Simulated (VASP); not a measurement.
# Ga2O3 (C2/m) in VASP: single point with PBE

Aim: the single point of Ga2O3 with PBE.

Everything below comes from runs of VASP 6.6.1. Logs are shortened: lines on timing, memory, paths and dates and some standing lists are left out, and cuts for length are marked.

**1. The cell of the first run**

Symmetry: C2/m, No. 12, monoclinic system. The conventional cell has a = 12.454 Å, b = 3.083 Å, c = 5.878 Å, α = 90.00°, β = 103.70°, γ = 90.00°. Within 2.6 Å of Ga (site symmetry m) lie 6 O at 1.97 to 2.11 Å. Ga (site symmetry m) has 4 O at 1.86 to 1.90 Å within 2.5 Å. Within 2.5 Å of O (site symmetry m) lie 3 Ga at 1.86 to 1.97 Å. O (site symmetry m) has 4 Ga at 1.90 to 2.11 Å within 2.5 Å. O (site symmetry m) has 3 Ga at 1.86 to 1.97 Å within 2.5 Å.

**2. Single point, PBE**

The input, INCAR:

```
ALGO     = Normal         # electronic algorithm
EDIFF    = 1E-7           # SCF threshold, eV
ENCUT    = 520            # plane-wave cutoff, eV
GGA      = PE             # functional
ISIF     = 2              # what is computed and relaxed
ISMEAR   = 0              # smearing method
KPAR     = 2            
LASPH    = True           # aspherical terms in the spheres
LCHARG   = False          # write CHGCAR
LREAL    = Auto         
LWAVE    = False          # write WAVECAR
NBANDS   = 202            # bands
NCORE    = 2            
NELM     = 80             # most SCF steps
PREC     = Accurate       # precision mode
SIGMA    = 0.02           # smearing width, eV
```

The input, KPOINTS:

```
Automatic mesh
0
Gamma
  2 2 2
  0.5 0.5 0.5
```

The input, POSCAR:

```
Ga2O3
1.0
   -4.8290928131     -1.5416333309     -5.7151521872
   -6.2270641294      4.6248999927     -0.0062291728
    1.3979713164      6.1665333236     -5.7089230144
Ga O
16 24
Direct
    0.6509655917      0.6660406981      0.6632108743
    0.9009655917      0.4160406981      0.4132108743
    0.1509655917      0.1660406981      0.1632108743
    0.4009655917      0.9160406981      0.9132108743
    0.5990344083      0.0839593019      0.0867891257
    0.8490344083      0.8339593019      0.8367891257
    0.0990344083      0.5839593019      0.5867891257
    0.3490344083      0.3339593019      0.3367891257
    0.4648084135      0.7150436827      0.3299193413
    0.7148084135      0.4650436827      0.0799193413
    0.9648084135      0.2150436827      0.8299193413
    0.2148084135      0.9650436827      0.5799193413
    0.7851915865      0.0349563173      0.4200806587
    0.0351915865      0.7849563173      0.1700806587
    0.2851915865      0.5349563173      0.9200806587
    0.5351915865      0.2849563173      0.6700806587
    0.5003632182      0.4916869247      0.7563256110
    0.7503632182      0.2416869247      0.5063256110
    0.0003632182      0.9916869247      0.2563256110
    0.2503632182      0.7416869247      0.0063256110
    0.7496367818      0.2583130753      0.9936743890
    0.9996367818      0.0083130753      0.7436743890
    0.2496367818      0.7583130753      0.4936743890
    0.4996367818      0.5083130753      0.2436743890
    0.4124402610      0.9349517818      0.1518962289
    0.6624402610      0.6849517818      0.9018962289
    0.9124402610      0.4349517818      0.6518962289
    0.1624402610      0.1849517818      0.4018962289
    0.8375597390      0.8150482182      0.5981037711
    0.0875597390      0.5650482182      0.3481037711
    0.3375597390      0.3150482182      0.0981037711
    0.5875597390      0.0650482182      0.8481037711
    0.0727681825      0.6002148098      0.8180309383
    0.3227681825      0.3502148098      0.5680309383
    0.5727681825      0.1002148098      0.3180309383
    0.8227681825      0.8502148098      0.0680309383
    0.1772318175      0.1497851902      0.9319690617
    0.4272318175      0.8997851902      0.6819690617
    0.6772318175      0.6497851902      0.4319690617
    0.9272318175      0.3997851902      0.1819690617
```

Potentials or basis: VASP PAW PBE potentials, release 64 (Ga_d, O).

Launch:

```sh
> cat potpaw_PBE.64/Ga_d/POTCAR potpaw_PBE.64/O/POTCAR > POTCAR
> mpirun -np 4 vasp_std > vasp.out
```

OUTCAR:

```text
EDIFF = 1E-7
   ENCUT = 520
   GGA = PE
   ISIF = 2
   ISMEAR = 0
   LASPH = True
   LREAL = Auto
   NELM = 80
   PREC = Accurate

 ion  position               nearest neighbor table
   1  0.651  0.666  0.663-  39 1.97  38 1.97  17 1.97  29 2.04  27 2.11  26 2.11
   2  0.901  0.416  0.413-  40 1.97  39 1.97  18 1.97  30 2.04  28 2.11  27 2.11
   3  0.151  0.166  0.163-  37 1.97  40 1.97  19 1.97  31 2.04  25 2.11  28 2.11
   4  0.401  0.916  0.913-  38 1.97  37 1.97  20 1.97  32 2.04  26 2.11  25 2.11
   5  0.599  0.084  0.087-  35 1.97  36 1.97  21 1.97  25 2.04  31 2.11  32 2.11
   6  0.849  0.834  0.837-  36 1.97  33 1.97  22 1.97  26 2.04  32 2.11  29 2.11
   7  0.099  0.584  0.587-  33 1.97  34 1.97  23 1.97  27 2.04  29 2.11  30 2.11
   8  0.349  0.334  0.337-  34 1.97  35 1.97  24 1.97  28 2.04  30 2.11  31 2.11
   9  0.465  0.715  0.330-  39 1.86  24 1.86  23 1.86  25 1.90
  10  0.715  0.465  0.080-  40 1.86  21 1.86  24 1.86  26 1.90
  11  0.965  0.215  0.830-  37 1.86  22 1.86  21 1.86  27 1.90
  12  0.215  0.965  0.580-  38 1.86  23 1.86  22 1.86  28 1.90
  13  0.785  0.035  0.420-  35 1.86  18 1.86  19 1.86  29 1.90
  14  0.035  0.785  0.170-  36 1.86  19 1.86  20 1.86  30 1.90
  15  0.285  0.535  0.920-  33 1.86  20 1.86  17 1.86  31 1.90
  16  0.535  0.285  0.670-  34 1.86  17 1.86  18 1.86  32 1.90
  17  0.500  0.492  0.756-  16 1.86  15 1.86   1 1.97
[... 9 lines left out ...]
  27  0.912  0.435  0.652-  11 1.90   7 2.04   1 2.11   2 2.11
  28  0.162  0.185  0.402-  12 1.90   8 2.04   2 2.11   3 2.11
  29  0.838  0.815  0.598-  13 1.90   1 2.04   7 2.11   6 2.11
  30  0.088  0.565  0.348-  14 1.90   2 2.04   8 2.11   7 2.11
  31  0.338  0.315  0.098-  15 1.90   3 2.04   5 2.11   8 2.11
  32  0.588  0.065  0.848-  16 1.90   4 2.04   6 2.11   5 2.11
  33  0.073  0.600  0.818-  15 1.86   7 1.97   6 1.97
  34  0.323  0.350  0.568-  16 1.86   8 1.97   7 1.97
  35  0.573  0.100  0.318-  13 1.86   5 1.97   8 1.97
  36  0.823  0.850  0.068-  14 1.86   6 1.97   5 1.97
  37  0.177  0.150  0.932-  11 1.86   3 1.97   4 1.97
  38  0.427  0.900  0.682-  12 1.86   4 1.97   1 1.97
  39  0.677  0.650  0.432-   9 1.86   1 1.97   2 1.97
  40  0.927  0.400  0.182-  10 1.86   2 1.97   3 1.97

  LATTYP: Found a triclinic cell.
 ALAT       =    21.5741125263
 B/A-ratio  =     1.1216864180
 C/A-ratio  =     0.8997290539
 COS(alpha) =     0.0002824062
 COS(beta)  =     0.5388285063
 COS(gamma) =     0.8414553803

  Lattice vectors:

 A1 = ( -18.6811923884, -10.7914333163,  -0.0186875184)
 A2 = ( -23.5102852014,  -0.0000000000,  -5.7338397056)
 A3 = (  -1.3979713165, -18.4995999708,   5.7089230144)

Analysis of symmetry for initial positions (statically):
=====================================================================
 Subroutine PRICEL returns following result:

[... 153 lines left out ...]
   PSTRESS=    0.0 pullay stress
   NELECT =     352.0000    total number of electrons
   NUPDOWN=      -1.0000    fix difference up-down
   EMIN   =  10.00;   EMAX   =-10.00  energy-range for DOS
   EFERMI =   0.00;   METHOD = LEGACY
   ISMEAR =     0;   SIGMA  =   0.02  broadening in eV -4-tet -1-fermi 0-gaus
   EFERMI_NEDOS =   21; number of points for ismear=-14 and -15
   IALGO  =     38    algorithm
   IMIX   =      4    mixing-type and parameters
     AMIX     =   0.40;   BMIX     =  1.00
     AMIX_MAG =   1.60;   BMIX_MAG =  1.00
  volume/ion in A,a.u.               =      10.96        73.99
  Fermi-wavevector in a.u.,A,eV,Ry     =   1.521426  2.875078 31.493894  2.314736
  Thomas-Fermi vector in A             =   2.630142
   LORBIT       =      0    0 simple, 1 ext, 2 COOP (PROOUT), +10 PAW based schemes
   GGA     = PE    functional components
   LHFCALC =     F    Hartree Fock is set to
   AEXX    =    0.0000 exact exchange contribution
   IVDW    =     0    specifies the selected vdW correction
   LEPSILON=     F    determine dielectric tensor
   LRPA    =     F    only Hartree local field effects (RPA)
 non-spin polarized calculation
 Gauss-broadening in eV      SIGMA  =   0.02
  energy-cutoff  :      520.00
  volume of cell :      438.55
 maximum number of plane-waves:     11818
 NGX is ok and might be reduce to    60

 number of electron     352.0000013 magnetization

 Free energy of the ion-electron system (eV)
  ---------------------------------------------------
  ext. energy  EPLUGINS =         0.00000000
  ---------------------------------------------------
  free energy    TOTEN  =      -238.74436477 eV

  energy without entropy =     -238.74436477  energy(sigma->0) =     -238.74436477

 E-fermi :   3.5020     XC(G=0): -11.3742

 val. band max:        3.3977453408   @ k =   0.2500   0.2500   0.2500
 cond. band min:       6.3423369315   @ k =   0.2500   0.2500   0.2500
 fundamental gap:      2.9445915907
 Fermi energy:         3.5019806571

 k-point     1 :       0.2500    0.2500    0.2500
  band No.  band energies     occupation
      1     -15.0767      2.00000
      2     -14.6038      2.00000
      3     -14.3957      2.00000
      4     -14.3701      2.00000
      5     -14.3156      2.00000
      6     -14.2391      2.00000
[... 753 lines left out ...]
    187       9.9701      0.00000
    188      10.2982      0.00000
 [bands above 188 left out]

------------------------ aborting loop because EDIFF is reached ----------------------------------------

  FORCE on cell =-STRESS in cart. coord.  units (eV):
  Direction    XX          YY          ZZ          XY          YZ          ZX
  --------------------------------------------------------------------------------------
  -------------------------------------------------------------------------------------
  Total        1.5748540      2.0616306      1.6374058      0.0174090      0.0174034      0.0559261
  in kB        5.7535502      7.5319331      5.9820762      0.0636019      0.0635813      0.2043196
  external PRESSURE =       6.4225198 kB  Pullay stress =       0.0000000 kB

 VOLUME and BASIS-vectors are now :
 -----------------------------------------------------------------------------
  energy-cutoff  :      520.00
  volume of cell :      438.55
      direct lattice vectors                 reciprocal lattice vectors
    -4.829092813 -1.541633331 -5.715152187    -0.060118657 -0.081082834 -0.102303737
    -6.227064129  4.624899993 -0.006229173    -0.100431336  0.081082834  0.062989091
     1.397971316  6.166533324 -5.708923014     0.060293838  0.081082834 -0.072817753

 POSITION                                       TOTAL-FORCE (eV/Angst)
 -----------------------------------------------------------------------------------
     -6.36390      6.16653     -7.51074         0.010958     -0.000499      0.003114
     -6.36390      3.08327     -7.51074         0.010958     -0.000499      0.003114
     -1.53481      1.54163     -1.79558         0.010958     -0.000499      0.003114
     -6.36390      9.24980     -7.51074         0.010958     -0.000499      0.003114
     -3.29428      0.00000     -3.91957        -0.010958      0.000499     -0.003114
     -8.12338      7.70817     -9.63472        -0.010958      0.000499     -0.003114
[... 32 lines left out ...]
     -6.71279      4.62490     -6.34061        -0.019262      0.000506      0.015442
     -6.71279      1.54163     -6.34061        -0.019262      0.000506      0.015442
 -----------------------------------------------------------------------------------
    total drift:                               -0.000000      0.000000     -0.000000

  FREE ENERGIE OF THE ION-ELECTRON SYSTEM (eV)
  ---------------------------------------------------
  free  energy   TOTEN  =      -238.7443647677 eV

  energy  without entropy=     -238.7443647677  energy(sigma->0) =     -238.74436477
```

OSZICAR:

```text
N       E                     dE             d eps       ncg     rms          rms(c)
DAV:   1     0.749293331317E+04    0.74929E+04   -0.12776E+05  1720   0.317E+03
DAV:   2     0.180722645484E+04   -0.56857E+04   -0.53445E+04  1616   0.978E+02
DAV:   3    -0.214669214453E+02   -0.18287E+04   -0.17364E+04  2016   0.358E+02
[... 12 lines left out ...]
DAV:  16    -0.238744365309E+03   -0.34612E-05   -0.79321E-05  2752   0.516E-02    0.104E-02
DAV:  17    -0.238744363647E+03    0.16617E-05   -0.14706E-05  2232   0.327E-02    0.403E-03
DAV:  18    -0.238744364516E+03   -0.86870E-06   -0.64565E-06  2312   0.116E-02    0.776E-04
DAV:  19    -0.238744364743E+03   -0.22684E-06   -0.78352E-07  1752   0.372E-03    0.813E-04
DAV:  20    -0.238744364768E+03   -0.24847E-07   -0.84789E-08   984   0.199E-03
   1 F= -.23874436E+03 E0= -.23874436E+03  d E =-.450688E-14
```

Wall time 7.5 min (4 MPI ranks of Oxide Virtual Turin-like, shared host); peak memory 0.38 GiB.

What came out:

| Item | Value |
| --- | --- |
| Free energy | -238.7444 eV |
| Pressure | 0.6 GPa |
| Largest force | 0.025 eV/Å |
| Band gap on the k mesh | 2.94 eV |

Forces in eV/Å, atoms in the order of the input:
```
Ga   0.011  0.000  0.003
Ga   0.011  0.000  0.003
Ga   0.011  0.000  0.003
Ga   0.011  0.000  0.003
Ga  -0.011  0.000 -0.003
Ga  -0.011  0.000 -0.003
Ga  -0.011  0.000 -0.003
Ga  -0.011  0.000 -0.003
Ga  -0.003  0.001 -0.004
Ga  -0.003  0.001 -0.004
Ga  -0.003  0.001 -0.004
Ga  -0.003  0.001 -0.004
Ga   0.003 -0.001  0.004
Ga   0.003 -0.001  0.004
Ga   0.003 -0.001  0.004
Ga   0.003 -0.001  0.004
O   -0.003  0.003 -0.007
O   -0.003  0.003 -0.007
O   -0.003  0.003 -0.007
O   -0.003  0.003 -0.007
O    0.003 -0.003  0.007
O    0.003 -0.003  0.007
O    0.003 -0.003  0.007
O    0.003 -0.003  0.007
O    0.009  0.000 -0.001
O    0.009  0.000 -0.001
O    0.009  0.000 -0.001
O    0.009  0.000 -0.001
O   -0.009  0.000  0.001
O   -0.009  0.000  0.001
O   -0.009  0.000  0.001
O   -0.009  0.000  0.001
O    0.019 -0.001 -0.015
O    0.019 -0.001 -0.015
O    0.019 -0.001 -0.015
O    0.019 -0.001 -0.015
O   -0.019  0.001  0.015
O   -0.019  0.001  0.015
O   -0.019  0.001  0.015
O   -0.019  0.001  0.015
```

Caveat: a shifted mesh leaves out Γ, where band edges can lie.
